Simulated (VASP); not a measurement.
# HfO2 (R3m) in VASP: electric field gradients with LDA

Aim: the electric field gradients of HfO2 with LDA.

All numbers are computed with VASP 6.6.1; they aren't measurements. Logs are shortened: lines on timing, memory, paths and dates and some standing lists are left out, and cuts for length are marked.

## Step 1: The cell of the first run

It takes space group R3m (No. 160, trigonal). Conventional cell: a = 3.617 Å, b = 3.617 Å, c = 8.859 Å, α = 90.00°, β = 90.00°, γ = 120.00°. Hf (site symmetry 3m) has 8 O at 2.08 to 2.28 Å within 2.8 Å. Within 2.8 Å of O (site symmetry 3m) lie 4 Hf at 2.08 to 2.26 Å and 6 O at 2.52 to 2.60 Å. Within 2.9 Å of O (site symmetry 3m) lie 4 Hf at 2.19 to 2.28 Å and 6 O at 2.52 to 2.60 Å.

## Step 2: Electric field gradients, LDA (shortest bond scaled by 0.94)

Contents of INCAR:

```
PREC = Accurate
ENCUT = 520
EDIFF = 1E-8
ISMEAR = -1
SIGMA = 0.03
LREAL = False
LASPH = True
NELM = 120
ALGO = Normal
ISIF = 2
LWAVE = False
LCHARG = False
LEFG = True
NBANDS = 18
GGA_COMPAT = False
```

Contents of KPOINTS:

```
regular mesh
0
Gamma
  8 8 8
```

Contents of POSCAR:

```
HfO2
1.0
    0.0000000000      2.5575000000      2.5575000000
    2.5575000000      0.0000000000      2.5575000000
    2.5575000000      2.5575000000      0.0000000000
Hf O
1 2
Direct
   -0.0225000000      0.0075000000      0.0075000000
    0.2725000000      0.2425000000      0.2425000000
    0.7500000000      0.7500000000      0.7500000000
```

Potentials or basis: VASP PAW LDA potentials, release 64 (Hf_pv, O).

The run is started by

```console
$ cat potpaw_LDA.64/Hf_pv/POTCAR potpaw_LDA.64/O/POTCAR > POTCAR
$ mpirun -np 1 vasp_std > vasp.out
```

OUTCAR:

```text
PREC = Accurate
   ENCUT = 520
   EDIFF = 1E-8
   ISMEAR = -1
   LREAL = False
   LASPH = True
   NELM = 120
   ISIF = 2

 ion  position               nearest neighbor table
   1  0.977  0.008  0.008-   2 2.08   3 2.19   3 2.19   3 2.19   2 2.26   2 2.26   2 2.26   3 2.28

   2  0.273  0.242  0.242-   1 2.08   1 2.26   1 2.26   1 2.26
   3  0.750  0.750  0.750-   1 2.19   1 2.19   1 2.19   1 2.28

  LATTYP: Found a face centered cubic cell.
 ALAT       =     5.1150000000

  Lattice vectors:

 A1 = (   0.0000000000,   2.5575000000,   2.5575000000)
 A2 = (   2.5575000000,   0.0000000000,   2.5575000000)
 A3 = (   2.5575000000,   2.5575000000,   0.0000000000)

Analysis of symmetry for initial positions (statically):
=====================================================================
 Subroutine PRICEL returns:
 Original cell was already a primitive cell.

 Routine SETGRP: Setting up the symmetry group for a
 face centered cubic supercell.

 Subroutine GETGRP returns: Found  6 space group operations
 (whereof  6 operations were pure point group operations)
 out of a pool of 48 trial point group operations.

The static configuration has the point symmetry C_3v.

Analysis of symmetry for dynamics (positions and initial velocities):
=====================================================================
 Subroutine PRICEL returns:
 Original cell was already a primitive cell.

 Routine SETGRP: Setting up the symmetry group for a
 face centered cubic supercell.

 Subroutine GETGRP returns: Found  6 space group operations
 (whereof  6 operations were pure point group operations)
 out of a pool of 48 trial point group operations.

The dynamic configuration has the point symmetry C_3v.

 Subroutine INISYM returns: Found  6 space group operations
 (whereof  6 operations are pure point group operations),
 and found     1 'primitive' translations

----------------------------------------------------------------------------------------

                                     Primitive cell

  volume of cell :      33.4562

  direct lattice vectors                    reciprocal lattice vectors
     0.000000000  2.557500000  2.557500000    -0.195503421  0.195503421  0.195503421
     2.557500000  0.000000000  2.557500000     0.195503421 -0.195503421  0.195503421
     2.557500000  2.557500000  0.000000000     0.195503421  0.195503421 -0.195503421

  length of vectors
     3.616851186  3.616851186  3.616851186     0.338621859  0.338621859  0.338621859

  position of ions in fractional coordinates (direct lattice)
     0.977500000  0.007500000  0.007500000
     0.272500000  0.242500000  0.242500000
     0.750000000  0.750000000  0.750000000

  ion indices of the primitive-cell ions
   primitive index   ion index
                 1           1
                 2           2
                 3           3

----------------------------------------------------------------------------------------

 KPOINTS: regular mesh

Automatic generation of k-mesh.
 Grid dimensions read from file:
 generate k-points for:    8    8    8

 Generating k-lattice:

  Cartesian coordinates                     Fractional coordinates (reciprocal lattice)
    -0.024437928  0.024437928  0.024437928     0.125000000  0.000000000  0.000000000
     0.024437928 -0.024437928  0.024437928     0.000000000  0.125000000  0.000000000
     0.024437928  0.024437928 -0.024437928     0.000000000  0.000000000  0.125000000

  Length of vectors
     0.042327732  0.042327732  0.042327732

  Shift w.r.t. Gamma in fractional coordinates (k-lattice)
     0.000000000  0.000000000  0.000000000

 Subroutine IBZKPT returns following result:
 ===========================================

 Found     65 irreducible k-points:

 Following reciprocal coordinates:
            Coordinates               Weight
  0.000000  0.000000  0.000000      1.000000
  0.125000  0.000000  0.000000      2.000000
  0.000000  0.125000  0.000000      6.000000
  0.250000  0.000000  0.000000      2.000000
  0.000000  0.250000  0.000000      6.000000
  0.375000  0.000000  0.000000      2.000000
[... 16 lines left out ...]
 -0.250000  0.125000  0.000000      6.000000
  0.000000 -0.250000  0.125000     12.000000
 [... further k-points ...]
   k-points           NKPTS =     65   k-points in BZ     NKDIM =     65   number of bands    NBANDS=     18
   number of dos      NEDOS =    301   number of ions     NIONS =      3
   total plane-waves  NPLWV =  21952
   dimension x,y,z NGX =    28 NGY =   28 NGZ =   28
   dimension x,y,z NGXF=    56 NGYF=   56 NGZF=   56
   ions per type =               1   2
   NGX,Y,Z   is equivalent  to a cutoff of  12.87, 12.87, 12.87 a.u.
   NGXF,Y,Z  is equivalent  to a cutoff of  25.74, 25.74, 25.74 a.u.
 SYSTEM =  unknown system
   PREC   = accura    normal or accurate (medium, high low for compatibility)
   ISTART =      0    job   : 0-new  1-cont  2-samecut
   ICHARG =      2    charge: 1-file 2-atom 10-const
   ISPIN  =      1    spin polarized calculation?
   LNONCOLLINEAR =      F non collinear calculations
   LSORBIT =      F    spin-orbit coupling
   LASPH  =      T    aspherical Exc in radial PAW
   ENCUT  =  520.0 eV  38.22 Ry    6.18 a.u.   6.72  6.72  6.72*2*pi/ulx,y,z
   NELM   =    120;   NELMIN=  2; NELMDL= -5     # of ELM steps
   EDIFF  = 0.1E-07   stopping-criterion for ELM
   LREAL  =      F    real-space projection
   EDIFFG = 0.1E-06   stopping-criterion for IOM
   NSW    =      0    number of steps for IOM
   IBRION =     -1    ionic relax: 0-MD 1-quasi-New 2-CG
   NFREE  =      0    steps in history (QN), initial steepest desc. (CG)
   ISIF   =      2    stress and relaxation
   ISYM   =      2    0-nonsym 1-usesym 2-fastsym
   POTIM  = 0.5000    time-step for ionic-motion
   TEBEG  =    0.0;   TEEND  =   0.0 temperature during run
   PSTRESS=    0.0 pullay stress
   NELECT =      22.0000    total number of electrons
   NUPDOWN=      -1.0000    fix difference up-down
   EMIN   =  10.00;   EMAX   =-10.00  energy-range for DOS
   EFERMI =   0.00;   METHOD = LEGACY
   ISMEAR =    -1;   SIGMA  =   0.03  broadening in eV -4-tet -1-fermi 0-gaus
   EFERMI_NEDOS =   21; number of points for ismear=-14 and -15
   IALGO  =     38    algorithm
   IMIX   =      4    mixing-type and parameters
     AMIX     =   0.40;   BMIX     =  1.00
     AMIX_MAG =   1.60;   BMIX_MAG =  1.00
  volume/ion in A,a.u.               =      11.15        75.26
  Fermi-wavevector in a.u.,A,eV,Ry     =   1.423607  2.690227 27.574337  2.026657
  Thomas-Fermi vector in A             =   2.544186
   LORBIT       =      0    0 simple, 1 ext, 2 COOP (PROOUT), +10 PAW based schemes
   GGA     = CA    functional components
   LHFCALC =     F    Hartree Fock is set to
   AEXX    =    0.0000 exact exchange contribution
   IVDW    =     0    specifies the selected vdW correction
   LEPSILON=     F    determine dielectric tensor
   LRPA    =     F    only Hartree local field effects (RPA)
 non-spin polarized calculation
  energy-cutoff  :      520.00
  volume of cell :       33.46
 maximum number of plane-waves:       934
   NGX = 13   NGY = 13   NGZ = 13

 number of electron      21.9999997 magnetization

 Free energy of the ion-electron system (eV)
  ---------------------------------------------------
  ext. energy  EPLUGINS =         0.00000000
  ---------------------------------------------------
  free energy    TOTEN  =       -32.86819468 eV

  energy without entropy =      -32.86819468  energy(sigma->0) =      -32.86819468

 E-fermi :   4.5028     XC(G=0): -12.1706

 val. band max:        3.8257352725   @ k =   0.5000   0.5000   0.0000
 cond. band min:       7.3862099335   @ k =   0.5000   0.5000   0.0000
 fundamental gap:      3.5604746610
 Fermi energy:         4.5028363778

 k-point     1 :       0.0000    0.0000    0.0000
  band No.  band energies     occupation
      1     -25.7727      2.00000
      2     -25.7696      2.00000
      3     -25.7696      2.00000
      4     -14.4928      2.00000
      5     -11.4975      2.00000
      6      -1.4618      2.00000
[... 10 lines left out ...]
     17      14.0236      0.00000
     18      16.3041      0.00000
[... 463 lines left out ...]
 k-point    24 :       0.0000   -0.2500    0.1250
  band No.  band energies     occupation
      1     -26.0206      2.00000
      2     -25.8461      2.00000
      3     -25.7992      2.00000
      4     -13.5283      2.00000
      5     -12.1529      2.00000
      6      -1.0258      2.00000
[... 10 lines left out ...]
     17      13.3396      0.00000
     18      16.0341      0.00000

 [... further k-points ...]

------------------------ aborting loop because EDIFF is reached ----------------------------------------

  FORCE on cell =-STRESS in cart. coord.  units (eV):
  Direction    XX          YY          ZZ          XY          YZ          ZX
  --------------------------------------------------------------------------------------
  -------------------------------------------------------------------------------------
  Total       -3.7393544     -3.7393544     -3.7393544     -0.3083198      0.3083198     -0.3083198
  in kB     -179.0730714   -179.0730714   -179.0730714    -14.7650576     14.7650576    -14.7650576
  external PRESSURE =    -179.0730714 kB  Pullay stress =       0.0000000 kB

 VOLUME and BASIS-vectors are now :
 -----------------------------------------------------------------------------
  energy-cutoff  :      520.00
  volume of cell :       33.46
      direct lattice vectors                 reciprocal lattice vectors
     0.000000000  2.557500000  2.557500000    -0.195503421  0.195503421  0.195503421
     2.557500000  0.000000000  2.557500000     0.195503421 -0.195503421  0.195503421
     2.557500000  2.557500000  0.000000000     0.195503421  0.195503421 -0.195503421

 POSITION                                       TOTAL-FORCE (eV/Angst)
 -----------------------------------------------------------------------------------
      0.03836      2.51914      2.51914        -0.284540      0.284540      0.284540
      1.24039      1.31711      1.31711         0.550846     -0.550846     -0.550846
      3.83625      3.83625      3.83625        -0.266306      0.266306      0.266306
 -----------------------------------------------------------------------------------
    total drift:                               -0.000107      0.000107      0.000107

  FREE ENERGIE OF THE ION-ELECTRON SYSTEM (eV)
  ---------------------------------------------------
  free  energy   TOTEN  =       -32.8681946761 eV

  energy  without entropy=      -32.8681946761  energy(sigma->0) =      -32.86819468

 Electric field gradients (V/A^2)
---------------------------------------------------------------------
 ion       V_xx      V_yy      V_zz      V_xy      V_xz      V_yz
---------------------------------------------------------------------
   1      -0.000     0.000     0.000    39.874    39.874   -39.875
   2       0.001    -0.000    -0.000    -0.298    -0.298     0.301
   3      -0.000     0.000     0.000     4.671     4.671    -4.673
---------------------------------------------------------------------

 Electric field gradients after diagonalization (V/A^2)
 (convention: |V_zz| > |V_xx| > |V_yy|)
----------------------------------------------------------------------
 ion       V_xx      V_yy      V_zz     asymmetry (V_yy - V_xx)/ V_zz
----------------------------------------------------------------------
   1      39.876    39.874   -79.749       0.000
   2      -0.302    -0.296     0.598       0.009
   3       4.673     4.670    -9.343       0.000
----------------------------------------------------------------------

           NMR quadrupolar parameters

 Cq : quadrupolar parameter    Cq=e*Q*V_zz/h
 eta: asymmetry parameters     (V_yy - V_xx)/ V_zz
 Q  : nuclear electric quadrupole moment in mb (millibarn)
----------------------------------------------------------------------
 ion       Cq(MHz)       eta       Q (mb)
----------------------------------------------------------------------
   1      -0.193       0.000       1.000
   2       0.001       0.009       1.000
   3      -0.023       0.000       1.000
----------------------------------------------------------------------
```

It took 20 s on 1 thread of Intel Xeon 8481C, shared host; peak memory 0.17 GiB.

Results:

- Free energy: -32.8682 eV
- Pressure: -17.9 GPa
- Largest force: 0.954 eV/Å
- Band gap on the k mesh: 3.56 eV
- Largest electric field gradient by atom: Hf -79.7; O +0.6, -9.3 V/Å²

Forces on the atoms (eV/Å):
```
Hf  -0.285  0.285  0.285
O    0.551 -0.551 -0.551
O   -0.266  0.266  0.266
```

Stress tensor (GPa, compression positive):
```
-17.91  -1.48  -1.48
 -1.48 -17.91   1.48
 -1.48   1.48 -17.91
```

Levels at points of the mesh, in eV from the valence-band top:
| k point | band 9 | band 10 | band 11 | band 12 | band 13 | band 14 |
| --- | --- | --- | --- | --- | --- | --- |
| (0.00, 0.00, 0.00) | -0.71 | -0.71 | -0.58 | 3.73 | 3.73 | 5.44 |
| (0.50, 0.00, 0.00) | -2.56 | -1.95 | -1.95 | 4.37 | 4.37 | 6.39 |
| (0.00, 0.50, 0.00) | -2.71 | -1.90 | -1.71 | 4.29 | 4.45 | 6.64 |
| (0.50, 0.50, 0.00) | -1.68 | -1.40 | 0.00 | 3.56 | 5.18 | 6.38 |

Electric field gradients, principal values (V/Å²):
```csv
atom,least,middle,greatest (by size)
1 Hf,39.874,39.876,-79.749
2 O,-0.296,-0.302,0.598
3 O,4.670,4.673,-9.343
```

Caveat: the cell differs from its parent crystal (shortest bond scaled by 0.94); the cell stands under tension; without QUAD_EFG the Cq values of the log hold for a quadrupole moment of 1 mb, not for the nuclei; spin-orbit coupling is left out, which moves the levels of the heavy elements.
